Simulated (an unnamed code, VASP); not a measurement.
**CsCl in VASP and in the unnamed code**

```
Cs Cl
1.0
     4.20000    0.00000    0.00000
     0.00000    4.20000    0.00000
     0.00000    0.00000    4.20000
Cs Cl
1 1
Direct
  0.00000 0.00000 0.00000
  0.50000 0.50000 0.50000
```

Alike in both runs: task single point; functional PBE; k mesh 8 × 8 × 8; occupations fermi-dirac, width 0.1 eV; no spin polarisation.

|  | VASP | unnamed code |
| --- | --- | --- |
| version | VASP 6.6.1 | unnamed-code development build |
| potentials or method | VASP PAW PBE potentials, release 64 (Cs_sv, Cl), cutoff 500 eV | plane waves |
| valence electrons in the cell | 16 | 16 |

|  | VASP | unnamed code | unnamed code less VASP |
| --- | --- | --- | --- |
| gap on the k mesh at the Fermi level (eV) | 5.02 | 5.03 | +0.011 |

Neither program's run includes spin-orbit coupling.

Launch command: `mpirun -np 1 vasp_std > vasp.out`.
